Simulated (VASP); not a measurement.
# CaF2 (Fm-3m) in VASP: single point with HSE06

Aim: the single point of CaF2 with HSE06.

Program: VASP 6.6.1. These are calculated values, not measurements. Logs are shortened: lines on timing, memory, paths and dates and some standing lists are left out, and cuts for length are marked.

## 1. The cell of the first run

Symmetry: Fm-3m, No. 225, cubic system. The conventional cell has a = 5.494 Å, b = 5.494 Å, c = 5.494 Å, α = 90.00°, β = 90.00°, γ = 90.00°. Ca (site symmetry m-3m) has 8 F at 2.38 Å within 3.1 Å. Within 3.1 Å of F (site symmetry -43m) lie 4 Ca at 2.38 Å and 6 F at 2.75 Å.

## 2. Single point, HSE06

The input, POSCAR:

```
CaF2
1.0
    0.0000000000      2.7471153441      2.7471153441
    2.7471153441      0.0000000000      2.7471153441
    2.7471153441      2.7471153441      0.0000000000
Ca F
1 2
Direct
    0.0000000000      0.0000000000      0.0000000000
    0.2500000000      0.2500000000      0.2500000000
    0.7500000000      0.7500000000      0.7500000000
```

The input, INCAR.step1:

```
SYSTEM = CaF2
ALGO     = Normal         ! electronic algorithm
EDIFF    = 1E-5           ! SCF threshold, eV
ENCUT    = 520            ! plane-wave cutoff, eV
GGA      = PE             ! functional
GGA_COMPAT= .FALSE.      
ISIF     = 2              ! what is computed and relaxed
ISMEAR   = 0              ! smearing method
LASPH    = .TRUE.         ! aspherical terms in the spheres
LREAL    = .FALSE.        ! projectors in reciprocal space
LWAVE    = .TRUE.         ! write WAVECAR
NBANDS   = 19             ! bands
NELM     = 120            ! most SCF steps
PREC     = Accurate       ! precision mode
SIGMA    = 0.05           ! smearing width, eV
```

The input, INCAR.step2:

```
SYSTEM = CaF2
ALGO     = Normal         ! electronic algorithm
EDIFF    = 1E-6           ! SCF threshold, eV
ENCUT    = 520            ! plane-wave cutoff, eV
GGA      = PE             ! functional
GGA_COMPAT= .FALSE.      
HFSCREEN = 0.2079         ! screening, 1/A
ISIF     = 2              ! what is computed and relaxed
ISMEAR   = 0              ! smearing method
ISTART   = 1            
LASPH    = .TRUE.         ! aspherical terms in the spheres
LCHARG   = .TRUE.         ! write CHGCAR
LELF     = .TRUE.         ! ELF
LHFCALC  = .TRUE.         ! exact exchange
LREAL    = .FALSE.        ! projectors in reciprocal space
LVHAR    = .TRUE.       
LWAVE    = .FALSE.        ! write WAVECAR
NBANDS   = 19             ! bands
NELM     = 120            ! most SCF steps
PREC     = Accurate       ! precision mode
PRECFOCK = Normal       
SIGMA    = 0.05           ! smearing width, eV
```

The input, KPOINTS:

```
k-points
0
G
  6 6 6
  0 0 0
```

Potentials or basis: VASP PAW PBE potentials, release 64 (Ca_sv, F).

Launch:

```sh
> cat potpaw_PBE.64/Ca_sv/POTCAR potpaw_PBE.64/F/POTCAR > POTCAR
> cp INCAR.step1 INCAR
> mpirun -np 1 vasp_std > vasp.out
> cp INCAR.step2 INCAR
> mpirun -np 1 vasp_std > vasp.out
```

OUTCAR:

```text
SYSTEM = CaF2
   EDIFF = 1E-6
   ENCUT = 520
   GGA = PE
   HFSCREEN = 0.2079
   ISIF = 2
   ISMEAR = 0
   ISTART = 1
   LASPH = .TRUE.
   LHFCALC = .TRUE.
   LREAL = .FALSE.
   NELM = 120
   PREC = Accurate
   PRECFOCK = Normal

 ion  position               nearest neighbor table
   1  0.000  0.000  0.000-   2 2.38   3 2.38   3 2.38   3 2.38   3 2.38   2 2.38   2 2.38   2 2.38

   2  0.250  0.250  0.250-   1 2.38   1 2.38   1 2.38   1 2.38
   3  0.750  0.750  0.750-   1 2.38   1 2.38   1 2.38   1 2.38

  LATTYP: Found a face centered cubic cell.
 ALAT       =     5.4942306882

  Lattice vectors:

 A1 = (   0.0000000000,   2.7471153441,   2.7471153441)
 A2 = (   2.7471153441,   0.0000000000,   2.7471153441)
 A3 = (   2.7471153441,   2.7471153441,   0.0000000000)

Analysis of symmetry for initial positions (statically):
=====================================================================
 Subroutine PRICEL returns:
 Original cell was already a primitive cell.

 Routine SETGRP: Setting up the symmetry group for a
 face centered cubic supercell.

 Subroutine GETGRP returns: Found 48 space group operations
 (whereof 48 operations were pure point group operations)
 out of a pool of 48 trial point group operations.

The static configuration has the point symmetry O_h .

Analysis of symmetry for dynamics (positions and initial velocities):
=====================================================================
 Subroutine PRICEL returns:
 Original cell was already a primitive cell.

 Routine SETGRP: Setting up the symmetry group for a
 face centered cubic supercell.

 Subroutine GETGRP returns: Found 48 space group operations
 (whereof 48 operations were pure point group operations)
 out of a pool of 48 trial point group operations.

The dynamic configuration has the point symmetry O_h .

 Subroutine INISYM returns: Found 48 space group operations
 (whereof 48 operations are pure point group operations),
 and found     1 'primitive' translations

----------------------------------------------------------------------------------------

                                     Primitive cell

  volume of cell :      41.4630

  direct lattice vectors                    reciprocal lattice vectors
     0.000000000  2.747115344  2.747115344    -0.182009103  0.182009103  0.182009103
     2.747115344  0.000000000  2.747115344     0.182009103 -0.182009103  0.182009103
     2.747115344  2.747115344  0.000000000     0.182009103  0.182009103 -0.182009103

  length of vectors
     3.885007777  3.885007777  3.885007777     0.315249014  0.315249014  0.315249014

  position of ions in fractional coordinates (direct lattice)
     0.000000000  0.000000000  0.000000000
     0.250000000  0.250000000  0.250000000
     0.750000000  0.750000000  0.750000000

  ion indices of the primitive-cell ions
   primitive index   ion index
                 1           1
                 2           2
                 3           3

----------------------------------------------------------------------------------------

 KPOINTS: k-points

Automatic generation of k-mesh.
 Grid dimensions read from file:
 generate k-points for:    6    6    6

 Generating k-lattice:

  Cartesian coordinates                     Fractional coordinates (reciprocal lattice)
    -0.030334851  0.030334851  0.030334851     0.166666667  0.000000000  0.000000000
     0.030334851 -0.030334851  0.030334851     0.000000000  0.166666667  0.000000000
     0.030334851  0.030334851 -0.030334851     0.000000000  0.000000000  0.166666667

  Length of vectors
     0.052541502  0.052541502  0.052541502

  Shift w.r.t. Gamma in fractional coordinates (k-lattice)
     0.000000000  0.000000000  0.000000000

 Subroutine IBZKPT returns following result:
 ===========================================

 Found     16 irreducible k-points:

 Following reciprocal coordinates:
            Coordinates               Weight
  0.000000  0.000000  0.000000      1.000000
  0.166667  0.000000  0.000000      8.000000
  0.333333  0.000000  0.000000      8.000000
  0.500000  0.000000  0.000000      4.000000
  0.166667  0.166667  0.000000      6.000000
  0.333333  0.166667  0.000000     24.000000
[... 8 lines left out ...]
 -0.333333  0.333333  0.166667     24.000000
 -0.333333  0.500000  0.166667     12.000000
   k-points           NKPTS =     16   k-points in BZ     NKDIM =    216   number of bands    NBANDS=     19
   number of dos      NEDOS =    301   number of ions     NIONS =      3
   total plane-waves  NPLWV =  27000
   dimension x,y,z NGX =    30 NGY =   30 NGZ =   30
   dimension x,y,z NGXF=    60 NGYF=   60 NGZF=   60
   ions per type =               1   2
   NGX,Y,Z   is equivalent  to a cutoff of  12.84, 12.84, 12.84 a.u.
   NGXF,Y,Z  is equivalent  to a cutoff of  25.67, 25.67, 25.67 a.u.
 SYSTEM =  CaF2
   PREC   = accura    normal or accurate (medium, high low for compatibility)
   ISTART =      1    job   : 0-new  1-cont  2-samecut
   ICHARG =      0    charge: 1-file 2-atom 10-const
   ISPIN  =      1    spin polarized calculation?
   LNONCOLLINEAR =      F non collinear calculations
   LSORBIT =      F    spin-orbit coupling
   LASPH  =      T    aspherical Exc in radial PAW
   ENCUT  =  520.0 eV  38.22 Ry    6.18 a.u.   7.22  7.22  7.22*2*pi/ulx,y,z
   NELM   =    120;   NELMIN=  2; NELMDL=  0     # of ELM steps
   EDIFF  = 0.1E-05   stopping-criterion for ELM
   LREAL  =      F    real-space projection
   EDIFFG = 0.1E-04   stopping-criterion for IOM
   NSW    =      0    number of steps for IOM
   IBRION =     -1    ionic relax: 0-MD 1-quasi-New 2-CG
   NFREE  =      0    steps in history (QN), initial steepest desc. (CG)
   ISIF   =      2    stress and relaxation
   ISYM   =      3    0-nonsym 1-usesym 2-fastsym
   POTIM  = 0.5000    time-step for ionic-motion
   TEBEG  =    0.0;   TEEND  =   0.0 temperature during run
   PSTRESS=    0.0 pullay stress
   NELECT =      24.0000    total number of electrons
   NUPDOWN=      -1.0000    fix difference up-down
   EMIN   =  10.00;   EMAX   =-10.00  energy-range for DOS
   EFERMI =   0.00;   METHOD = LEGACY
   ISMEAR =     0;   SIGMA  =   0.05  broadening in eV -4-tet -1-fermi 0-gaus
   EFERMI_NEDOS =   21; number of points for ismear=-14 and -15
   IALGO  =     38    algorithm
   IMIX   =      1    mixing-type and parameters
     AMIX     =   0.40;   BMIX     =  1.00
     AMIX_MAG =   1.60;   BMIX_MAG =  1.00
  volume/ion in A,a.u.               =      13.82        93.27
  Fermi-wavevector in a.u.,A,eV,Ry     =   1.364348  2.578243 25.326487  1.861444
  Thomas-Fermi vector in A             =   2.490671
   LORBIT       =      0    0 simple, 1 ext, 2 COOP (PROOUT), +10 PAW based schemes
   GGA     = PE    functional components
   LHFCALC =     T    Hartree Fock is set to
   PRECFOCK=normal    Normal, Fast or Accurate (Low or Medium for compatibility)
   ENCUT4O =  -1.0   cutoff for four orbital integrals eV
   NKREDX  =     1    reduce k-point grid by
   NKREDY  =     1    reduce k-point grid by
   NKREDZ  =     1    reduce k-point grid by
   AEXX    =    0.2500 exact exchange contribution
   HFSCREEN=    0.2079 screening length (either q_TF or 0.3 A-1)
   HFSCREENC=   0.2079 screening length for correlation (either q_TF or 0.3 A-1)
   ENCUTFOCK=  -1.0 apply spherical cutoff to Coloumb kernel
   IVDW    =     0    specifies the selected vdW correction
   LEPSILON=     F    determine dielectric tensor
   LRPA    =     F    only Hartree local field effects (RPA)
 non-spin polarized calculation
 Gauss-broadening in eV      SIGMA  =   0.05
  energy-cutoff  :      520.00
  volume of cell :       41.46
 maximum number of plane-waves:      1139
 NGX is ok and might be reduce to    30

 number of electron      23.9999993 magnetization

 Free energy of the ion-electron system (eV)
  ---------------------------------------------------
  ext. energy  EPLUGINS =         0.00000000
  ---------------------------------------------------
  free energy    TOTEN  =       -20.59927165 eV

  energy without entropy =      -20.59927165  energy(sigma->0) =      -20.59927165

 E-fermi :  -2.3548     XC(G=0):  -7.8326

 val. band max:       -2.6611897659   @ k =   0.5000   0.5000   0.0000
 cond. band min:       6.5665079479   @ k =   0.0000   0.0000   0.0000
 fundamental gap:      9.2276977138
 Fermi energy:        -2.3547668824

 k-point     1 :       0.0000    0.0000    0.0000
  band No.  band energies     occupation
      1     -40.7907      2.00000
      2     -24.1562      2.00000
      3     -23.3823      2.00000
      4     -20.2612      2.00000
      5     -20.2612      2.00000
      6     -20.2612      2.00000
[... 11 lines left out ...]
     18      11.2760      0.00000
     19      16.3383      0.00000

 k-point     2 :       0.1667    0.0000    0.0000
  band No.  band energies     occupation
      1     -40.7826      2.00000
      2     -24.1953      2.00000
      3     -23.4518      2.00000
      4     -20.2723      2.00000
      5     -20.2723      2.00000
      6     -20.1684      2.00000
[... 11 lines left out ...]
     18      11.2053      0.00000
     19      15.2139      0.00000

 k-point     3 :       0.3333    0.0000    0.0000
  band No.  band energies     occupation
      1     -40.7664      2.00000
      2     -24.2184      2.00000
      3     -23.6548      2.00000
      4     -20.2943      2.00000
      5     -20.2943      2.00000
      6     -19.9672      2.00000
[... 11 lines left out ...]
     18      11.0642      0.00000
     19      13.7052      0.00000

 k-point     4 :       0.5000    0.0000    0.0000
  band No.  band energies     occupation
      1     -40.7583      2.00000
      2     -24.1823      2.00000
      3     -23.8055      2.00000
      4     -20.3052      2.00000
      5     -20.3052      2.00000
      6     -19.8607      2.00000
[... 231 lines left out ...]
     18      11.7530      0.00000
     19      14.8668      0.00000

 k-point    15 :      -0.3333    0.3333    0.1667
  band No.  band energies     occupation
      1     -40.7502      2.00000
      2     -24.0962      2.00000
      3     -24.0047      2.00000
      4     -20.3496      2.00000
      5     -20.0694      2.00000
      6     -19.9668      2.00000
[... 11 lines left out ...]
     18      12.9514      0.00000
     19      14.1786      0.00000

 k-point    16 :      -0.3333    0.5000    0.1667
  band No.  band energies     occupation
      1     -40.7476      2.00000
      2     -24.2314      2.00000
      3     -23.8850      2.00000
      4     -20.3718      2.00000
      5     -20.1716      2.00000
      6     -19.8359      2.00000
[... 11 lines left out ...]
     18      14.1613      0.00000
     19      14.2685      0.00000

------------------------ aborting loop because EDIFF is reached ----------------------------------------

  FORCE on cell =-STRESS in cart. coord.  units (eV):
  Direction    XX          YY          ZZ          XY          YZ          ZX
  --------------------------------------------------------------------------------------
  -------------------------------------------------------------------------------------
  Total       -0.2020434     -0.2020434     -0.2020434      0.0000000      0.0000000      0.0000000
  in kB       -7.8071864     -7.8071864     -7.8071864      0.0000000      0.0000000      0.0000000
  external PRESSURE =      -7.8071864 kB  Pullay stress =       0.0000000 kB

 VOLUME and BASIS-vectors are now :
 -----------------------------------------------------------------------------
  energy-cutoff  :      520.00
  volume of cell :       41.46
      direct lattice vectors                 reciprocal lattice vectors
     0.000000000  2.747115344  2.747115344    -0.182009103  0.182009103  0.182009103
     2.747115344  0.000000000  2.747115344     0.182009103 -0.182009103  0.182009103
     2.747115344  2.747115344  0.000000000     0.182009103  0.182009103 -0.182009103

 POSITION                                       TOTAL-FORCE (eV/Angst)
 -----------------------------------------------------------------------------------
      0.00000      0.00000      0.00000         0.000000      0.000000     -0.000000
      1.37356      1.37356      1.37356         0.000000     -0.000000      0.000000
      4.12067      4.12067      4.12067        -0.000000      0.000000      0.000000
 -----------------------------------------------------------------------------------
    total drift:                                0.000000      0.000000      0.000000

  FREE ENERGIE OF THE ION-ELECTRON SYSTEM (eV)
  ---------------------------------------------------
  free  energy   TOTEN  =       -20.5992716502 eV

  energy  without entropy=      -20.5992716502  energy(sigma->0) =      -20.59927165
```

Wall time 1.6 h (1 thread of Oxide Virtual Turin-like, shared host); peak memory 0.26 GiB.

What came out:

| Item | Value |
| --- | --- |
| Free energy | -20.5993 eV |
| Pressure | -0.8 GPa |
| Band gap on the k mesh | 9.23 eV (least direct gap 9.49 eV) |

Levels at points of the mesh, in eV from the valence-band top:
| k point | band 8 | band 9 | band 10 | band 11 | band 12 | band 13 | band 14 | band 15 | band 16 | band 17 |
| --- | --- | --- | --- | --- | --- | --- | --- | --- | --- | --- |
| (0.00, 0.00, 0.00) | -2.14 | -2.14 | -0.27 | -0.27 | -0.27 | 9.23 | 11.74 | 11.74 | 13.94 | 13.94 |
| (0.50, 0.00, 0.00) | -1.52 | -1.33 | -1.26 | -0.87 | -0.87 | 11.95 | 11.95 | 12.29 | 12.71 | 13.65 |
| (0.50, 0.50, 0.00) | -1.71 | -1.71 | -0.36 | -0.36 | 0.00 | 10.39 | 12.09 | 12.77 | 13.59 | 13.59 |

Caveat: the PAW data sets were made with another functional, which shifts forces and pressure a little. A k mesh can miss the band edges.
